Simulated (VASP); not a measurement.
# Mg7Ti8O24 (a cell with a defect) in VASP: further runs, part 2 of 3

VASP 6.6.1. The steps go on from the part before.

## Step 3: Single point, PBE

Input file INCAR:

```
SYSTEM = Mg7Ti8O24
ALGO     = Normal         ! electronic algorithm
EDIFF    = 1E-6           ! SCF threshold, eV
ENCUT    = 520            ! plane-wave cutoff, eV
GGA      = PE             ! functional
GGA_COMPAT= .False.      
ISIF     = 2              ! what is computed and relaxed
ISMEAR   = -1             ! smearing method
LASPH    = .True.         ! aspherical terms in the spheres
LCHARG   = .False.        ! write CHGCAR
LREAL    = Auto         
LWAVE    = .False.        ! write WAVECAR
NBANDS   = 152            ! bands
NELECT   = 256.0        
NELM     = 120            ! most SCF steps
PREC     = Accurate       ! precision mode
SIGMA    = 0.05           ! smearing width, eV
```

Input file KPOINTS:

```
k-points
0
Gamma
  1 1 1
  0 0 0
```

Input file POSCAR:

```
Mg7Ti8O24
1.0
   -5.0567000000     -2.9194870000      4.6344670000
    5.0567000000     -2.9194870000      4.6344670000
    0.0000000000      5.8389740000      4.6344670000
Mg Ti O
7 8 24
Direct
    0.6573807097      0.6395627652      0.6289306331
    0.8657461969      0.8535841149      0.3679863096
    0.1446298137      0.1601537720      0.6433513347
    0.8665556187      0.3631443030      0.8547037433
    0.1611418405      0.6389435689      0.1530986354
    0.3470382534      0.8705417241      0.8493459494
    0.6486666477      0.1459672588      0.1602547571
    0.1456014460      0.1442764713      0.1624934126
    0.8680590132      0.8638665557      0.8503778546
    0.6242613971      0.6545380597      0.1314166478
    0.3478364784      0.3662674710      0.8712347746
    0.6492769025      0.1559907673      0.6526777638
    0.3533427020      0.8647434179      0.3712444330
    0.1529862570      0.6540244835      0.6583789148
    0.8514914756      0.3661156376      0.3571155032
    0.5896225320      0.4028801901      0.7583350765
    0.7785599394      0.5955749887      0.4101695022
    0.4103755481      0.7442691941      0.5861595401
    0.4125150172      0.6135354456      0.2437827241
    0.2338624685      0.4335381463      0.6215933516
    0.6276403789      0.2410443775      0.4086358071
    0.1023129935      0.9098356861      0.7467159320
    0.2462522078      0.0945327070      0.4175762948
    0.8980857409      0.2654794957      0.5996795982
    0.9155841599      0.1002896002      0.2369132379
    0.7674397480      0.9282363149      0.6002945418
    0.1224595507      0.7571026974      0.4063677196
    0.0756813032      0.3878611833      0.2565187417
    0.2414290419      0.6135887508      0.9054867055
    0.9031607818      0.7749150879      0.0910811876
    0.9143649290      0.6099173644      0.7489025195
    0.7465808431      0.4274596771      0.1064735065
    0.1141833118      0.2559753896      0.9137861406
    0.5974128647      0.8986567590      0.2612198337
    0.7670491289      0.0983521526      0.9096679984
    0.3978667261      0.2543937101      0.0880404441
    0.4071621775      0.1234198159      0.7552400871
    0.2525160118      0.9308833265      0.1040626288
    0.6046826570      0.7480765700      0.8942089788
```

Potentials or basis: VASP PAW PBE potentials, release 64 (Mg, Ti_sv, O).

Run with:

```
$ cat potpaw_PBE.64/Mg/POTCAR potpaw_PBE.64/Ti_sv/POTCAR potpaw_PBE.64/O/POTCAR > POTCAR
$ mpirun -np 1 vasp_gam > vasp.out
```

Wall time 3.2 min (1 thread of Intel Xeon Platinum 8259CL at 2.50GHz (Skylake/Cascade Lake), shared host); peak memory 0.4 GiB.

It converged, with:

```
Free energy   : -293.7012 eV
Largest force : 2.609 eV/Å
```

Forces in eV/Å, atoms in the order of the input:
```
Mg   0.706  1.833  0.932
Mg   0.049 -1.219 -0.710
Mg   0.481 -0.124  1.136
Mg   0.167  0.700  0.022
Mg   0.513  1.307  0.177
Mg  -0.506  0.055  0.860
Mg   0.689 -0.256 -0.208
Ti   1.013 -0.998  1.313
Ti   0.333  1.411  1.017
Ti  -0.714 -0.406  1.630
Ti  -1.029  0.058  0.065
Ti   1.002 -1.015 -0.467
Ti   0.071 -1.188  0.242
Ti  -0.538 -0.600 -1.669
Ti  -0.306  0.414  0.017
O   -0.090  0.157 -0.025
O    0.353 -1.303 -0.630
O    0.747  0.278  0.863
O    0.326 -0.434  0.004
O   -0.724  0.397 -0.329
O   -0.111  1.416  0.481
O    0.610  0.685 -0.055
O   -1.697 -1.178 -1.594
O    0.263 -0.045 -0.143
O    0.226  0.608  0.010
O    0.319  1.307 -0.026
O    0.246  0.860 -0.330
O    0.204 -1.095  0.820
O   -1.100 -0.527  0.014
O   -0.243 -0.661 -0.960
O    0.663 -0.423  0.419
O   -0.067  0.026 -0.403
O    0.369  0.667 -0.246
O    0.000  0.603 -0.794
O   -0.267 -0.511 -1.093
O    0.252 -0.651  0.186
O   -1.127 -0.712 -0.362
O   -1.520  0.325 -0.568
O    0.437  0.243  0.404
```

Levels at points of the mesh, in eV from the Fermi level:
| k point | band 124 | band 125 | band 126 | band 127 | band 128 | band 129 | band 130 | band 131 | band 132 | band 133 |
| --- | --- | --- | --- | --- | --- | --- | --- | --- | --- | --- |
| (0.00, 0.00, 0.00) | -1.63 | -1.49 | -1.44 | -1.43 | -1.33 | 1.88 | 1.93 | 1.94 | 2.14 | 2.19 |

Caveat: the k points lie up to 0.85 Å⁻¹ apart; the cell carries a net charge on a neutralising background, which shifts energy and pressure; the cell is charged against a uniform background, so pressure and absolute levels hang on convention.

## Step 4: Single point, PBE

Input file INCAR:

```
SYSTEM = Mg7Ti8O24
  ALGO = Normal
  EDIFF = 1E-6
  ENCUT = 520
  GGA = PE
  GGA_COMPAT = .False.
  ISIF = 2
  ISMEAR = -1
  LASPH = .True.
  LCHARG = .True.
  LELF = .True.
  LREAL = Auto
  LVHAR = .True.
  LWAVE = .False.
  NBANDS = 152
  NELECT = 256.0
  NELM = 120
  PREC = Accurate
  SIGMA = 0.05
```

KPOINTS is that of step 3.

Input file POSCAR:

```
Mg7Ti8O24
1.0
   -5.0567000000     -2.9194870000      4.6344670000
    5.0567000000     -2.9194870000      4.6344670000
    0.0000000000      5.8389740000      4.6344670000
Mg Ti O
7 8 24
Direct
    0.6532480000      0.6669525900      0.6617101669
    0.8395167334      0.8699120505      0.3518006951
    0.1818830533      0.1543552190      0.6324815395
    0.8723770514      0.3626572737      0.8776142276
    0.1461763465      0.6633911308      0.1561099134
    0.3522124027      0.8712267797      0.8531318667
    0.6297279923      0.1760328947      0.1552341961
    0.1589969557      0.1612909419      0.1483096779
    0.8632387278      0.8611029475      0.8650823081
    0.6391089428      0.6470390158      0.1646337602
    0.3650122852      0.3717755893      0.8567502821
    0.6535610908      0.1503673082      0.6539091474
    0.3522460289      0.8608583650      0.3591799702
    0.1428245835      0.6595251986      0.6516469774
    0.8552341974      0.3500628406      0.3723169573
    0.5857746116      0.4067645853      0.7374763584
    0.7541052652      0.6050950411      0.4037640217
    0.4009004623      0.7625592517      0.6090634262
    0.4126599927      0.6203052950      0.2605815215
    0.2305878414      0.4310743246      0.6096814427
    0.6473338135      0.2323398451      0.4155346146
    0.1026235037      0.9148725989      0.7519414616
    0.2475723247      0.0836116389      0.3821882537
    0.8985965956      0.2694511054      0.6139263642
    0.9296498104      0.1170645275      0.2412870655
    0.7471829513      0.9259161172      0.5958565632
    0.0996704113      0.7655196806      0.4206751436
    0.0565637518      0.3979721802      0.2337417060
    0.2607737872      0.5953398086      0.9097852659
    0.9104852680      0.7489174470      0.0923629141
    0.9179663565      0.6273222605      0.7607586587
    0.7296993739      0.4231160291      0.1042870858
    0.1108782841      0.2579702611      0.9259929112
    0.5978735939      0.9084516389      0.2699955394
    0.7556598369      0.1076878394      0.9038458327
    0.4010117900      0.2550272546      0.0825140619
    0.4280946251      0.1110301364      0.7389941679
    0.2445185854      0.9252787650      0.1055165098
    0.6054477777      0.7561191642      0.9293545384
```

Potentials or basis: VASP PAW PBE potentials, release 64 (Mg, Ti_sv, O).

Run with:

```
$ cat potpaw_PBE.64/Mg/POTCAR potpaw_PBE.64/Ti_sv/POTCAR potpaw_PBE.64/O/POTCAR > POTCAR
$ mpirun -np 1 vasp_gam > vasp.out
```

OUTCAR:

```text
SYSTEM = Mg7Ti8O24
   EDIFF = 1E-6
   ENCUT = 520
   GGA = PE
   ISIF = 2
   ISMEAR = -1
   LASPH = .True.
   LREAL = Auto
   NELECT = 256.0
   NELM = 120
   PREC = Accurate

 ion  position               nearest neighbor table
   1  0.653  0.667  0.662-  18 2.01  16 2.07  17 2.08  26 2.11  39 2.15  31 2.15   9 2.82   6 2.95
                             2 2.97   4 3.11
   2  0.840  0.870  0.352-  34 1.94  26 1.96  25 2.10  27 2.12  17 2.12  30 2.21  10 2.83   1 2.97
                             5 3.00   7 3.01
   3  0.182  0.154  0.632-  23 1.99  22 2.04  37 2.05  20 2.11  24 2.23  33 2.38   6 2.85  11 2.90
                             4 3.21  13 3.23
   4  0.872  0.363  0.878-  33 1.93  32 1.99  24 2.13  31 2.13  35 2.14  16 2.44   7 2.97  12 3.04
                             1 3.11   3 3.21   8 3.25
   5  0.146  0.663  0.156-  30 1.90  29 2.05  38 2.13  28 2.16  27 2.16  19 2.18  13 2.81   2 3.00
                             6 3.02
   6  0.352  0.871  0.853-  37 2.02  38 2.04  18 2.04  22 2.06  39 2.11  29 2.22   3 2.85  14 2.89
                             1 2.95   5 3.02
   7  0.630  0.176  0.155-  36 1.87  21 2.03  32 2.04  35 2.11  34 2.13  25 2.37  15 2.87   4 2.97
                             2 3.01  11 3.27
   8  0.159  0.161  0.148-  33 1.80  25 1.84  38 1.87  23 1.94  28 2.00  36 2.00   4 3.25
   9  0.863  0.861  0.865-  30 1.88  31 1.96  22 1.97  35 1.98  39 2.14  26 2.25   1 2.82  14 2.91

  10  0.639  0.647  0.165-  19 1.80  32 1.83  39 1.90  17 2.03  34 2.15  30 2.23   2 2.83
  11  0.365  0.372  0.857-  16 1.83  29 1.84  36 1.86  33 2.15  20 2.16  37 2.20   3 2.90   7 3.27

  12  0.654  0.150  0.654-  37 1.79  26 1.83  21 1.84  35 2.06  16 2.07  24 2.08  15 2.87   4 3.04

  13  0.352  0.861  0.359-  23 1.79  34 1.95  18 2.00  19 2.00  27 2.07  38 2.12   5 2.81   3 3.23
[... 15 lines left out ...]
  26  0.747  0.926  0.596-  12 1.83   2 1.96   1 2.11   9 2.25
  27  0.100  0.766  0.421-  14 1.88  13 2.07   2 2.12   5 2.16
  28  0.057  0.398  0.234-  15 1.80   8 2.00   5 2.16
  29  0.261  0.595  0.910-  11 1.84   5 2.05  14 2.18   6 2.22
  30  0.910  0.749  0.092-   9 1.88   5 1.90   2 2.21  10 2.23
  31  0.918  0.627  0.761-  14 1.83   9 1.96   4 2.13   1 2.15
  32  0.730  0.423  0.104-  10 1.83   4 1.99   7 2.04  15 2.28
  33  0.111  0.258  0.926-   8 1.80   4 1.93  11 2.15   3 2.38
  34  0.598  0.908  0.270-   2 1.94  13 1.95   7 2.13  10 2.15
  35  0.756  0.108  0.904-   9 1.98  12 2.06   7 2.11   4 2.14
  36  0.401  0.255  0.083-  11 1.86   7 1.87   8 2.00
  37  0.428  0.111  0.739-  12 1.79   6 2.02   3 2.05  11 2.20
[... 222 lines left out ...]
  volume of cell :      410.51
 maximum number of plane-waves:      5508
 NGX is ok and might be reduce to    54
   NGX = 27   NGY = 27   NGZ = 27

 number of electron     256.0000007 magnetization

 Free energy of the ion-electron system (eV)
  ---------------------------------------------------
  ext. energy  EPLUGINS =         0.00000000
  ---------------------------------------------------
  free energy    TOTEN  =      -293.21402254 eV

  energy without entropy =     -293.21402254  energy(sigma->0) =     -293.21402254

 E-fermi :   4.7180     XC(G=0): -10.9740

 val. band max:        3.5008326824   @ k =   0.0000   0.0000   0.0000
 cond. band min:       6.3892616233   @ k =   0.0000   0.0000   0.0000
 fundamental gap:      2.8884289409
 Fermi energy:         4.7179807979

 k-point     1 :       0.0000    0.0000    0.0000
  band No.  band energies     occupation
      1     -53.2409      2.00000
      2     -52.6595      2.00000
      3     -52.5459      2.00000
      4     -52.5233      2.00000
      5     -52.4253      2.00000
      6     -52.3938      2.00000
[... 132 lines left out ...]
    139       7.4161      0.00000
    140       7.5180      0.00000
 [bands above 140 left out]

------------------------ aborting loop because EDIFF is reached ----------------------------------------

  FORCE on cell =-STRESS in cart. coord.  units (eV):
  Direction    XX          YY          ZZ          XY          YZ          ZX
  --------------------------------------------------------------------------------------
  -------------------------------------------------------------------------------------
  Total       37.4921658     33.0302202     42.1640741      4.2685899     -3.2470030     -2.6670167
  in kB      146.3276279    128.9131655    164.5615508     16.6598172    -12.6726807    -10.4090606
  external PRESSURE =     146.6007814 kB  Pullay stress =       0.0000000 kB

 VOLUME and BASIS-vectors are now :
 -----------------------------------------------------------------------------
  energy-cutoff  :      520.00
  volume of cell :      410.51
      direct lattice vectors                 reciprocal lattice vectors
    -5.056700000 -2.919487000  4.634467000    -0.098878715 -0.057087655  0.071924848
     5.056700000 -2.919487000  4.634467000     0.098878715 -0.057087655  0.071924848
     0.000000000  5.838974000  4.634467000     0.000000000  0.114175310  0.071924848

 POSITION                                       TOTAL-FORCE (eV/Angst)
 -----------------------------------------------------------------------------------
      0.06930      0.00940      9.18510        -0.158150     -0.151778     -1.053153
      0.15370     -2.93650      9.55270        -0.847392     -0.690895      0.887704
     -0.13920      2.71140      4.48950         1.437393     -0.153734     -0.223272
     -2.57750      1.51870      9.79100         0.132608     -0.385376     -0.616528
      2.61540     -1.45200      4.47540        -1.641814      0.679135     -0.043770
      2.62450      1.40960      9.62380        -0.610086      0.651143      0.517663
[... 31 lines left out ...]
      3.44240     -2.79910      5.91040        -1.531866      0.042967     -0.903052
      0.76190      1.45140     10.61720         0.129177     -1.247595     -0.071725
 -----------------------------------------------------------------------------------
    total drift:                                0.008428      0.009956      0.009419

  FREE ENERGIE OF THE ION-ELECTRON SYSTEM (eV)
  ---------------------------------------------------
  free  energy   TOTEN  =      -293.2140225439 eV

  energy  without entropy=     -293.2140225439  energy(sigma->0) =     -293.21402254
```

OSZICAR:

```text
N       E                     dE             d eps       ncg     rms          rms(c)
DAV:   1     0.469273886742E+04    0.46927E+04   -0.14085E+05   312   0.200E+03
DAV:   2     0.780834425530E+03   -0.39119E+04   -0.37375E+04   328   0.605E+02
DAV:   3    -0.248021344800E+03   -0.10289E+04   -0.95598E+03   376   0.269E+02
[... 12 lines left out ...]
DAV:  16    -0.293214014510E+03   -0.91608E-05   -0.46028E-04   432   0.989E-02    0.256E-02
DAV:  17    -0.293214017314E+03   -0.28044E-05   -0.67598E-05   440   0.375E-02    0.992E-03
DAV:  18    -0.293214020791E+03   -0.34768E-05   -0.21161E-05   408   0.173E-02    0.663E-03
DAV:  19    -0.293214022208E+03   -0.14172E-05   -0.29764E-06   232   0.801E-03    0.380E-03
DAV:  20    -0.293214022544E+03   -0.33590E-06   -0.17415E-06   184   0.572E-03
   1 F= -.29321402E+03 E0= -.29321402E+03  d E =-.903015E-10
```

stdout:

```text
POSCAR found type information on POSCAR MgTiO
 POSCAR found :  3 types and      39 ions
 scaLAPACK will be used
 LDA part: xc-table for (Slater+PW92), standard interpolation
 POSCAR, INCAR and KPOINTS ok, starting setup
 FFT: planning ... GRIDC
 FFT: planning ... GRID_SOFT
 FFT: planning ... GRID
 WAVECAR not read
 entering main loop
 the old and the new charge density differ
 old charge density:   254.00000 new  256.00000
    0.702E+01
```

It took 3 min on 1 thread of Intel Xeon Platinum 8259CL at 2.50GHz (Skylake/Cascade Lake), shared host; peak memory 0.4 GiB.

What came out:

```yaml
Free_energy: -293.2140 eV
Largest_force: 2.577 eV/Å
```

Forces in eV/Å, atoms in the order of the input:
```
Mg  -0.158 -0.152 -1.053
Mg  -0.847 -0.691  0.888
Mg   1.437 -0.154 -0.223
Mg   0.133 -0.385 -0.617
Mg  -1.642  0.679 -0.044
Mg  -0.610  0.651  0.518
Mg  -1.236  0.366  0.113
Ti   0.590  0.288  0.458
Ti   0.810  0.365  1.714
Ti   0.153  0.236  0.187
Ti   0.687  0.531 -0.471
Ti  -0.359 -1.156  1.038
Ti  -1.112 -0.113  0.988
Ti  -2.040 -1.575 -0.002
Ti   0.149 -0.799  1.673
O    0.264  0.119  1.181
O   -0.699  0.162 -0.264
O    0.678 -0.940 -0.755
O    0.584 -0.357 -0.512
O   -0.221  0.862  0.491
O    1.284  0.727 -1.564
O    0.864  1.340 -0.384
O    0.044  1.056  2.049
O   -0.597 -1.016  0.248
O    0.439  1.720 -1.601
O   -1.208  1.680  0.617
O   -0.421  0.034 -0.462
O    0.083 -1.064  2.278
O    0.440 -0.329  0.279
O    1.816 -0.745 -0.274
O    0.571  1.066 -1.286
O   -0.279  0.119 -0.154
O   -0.281 -2.176 -1.109
O    1.026 -0.011 -1.133
O   -1.204  0.422 -0.535
O    0.812 -0.905 -0.314
O    1.451  1.348 -0.989
O   -1.532  0.043 -0.903
O    0.129 -1.248 -0.072
```

Caveat: the k points lie up to 0.85 Å⁻¹ apart; the cell carries a net charge on a neutralising background, which shifts energy and pressure; the cell is charged against a uniform background, so pressure and absolute levels hang on convention.

[end of part 2 of 3]
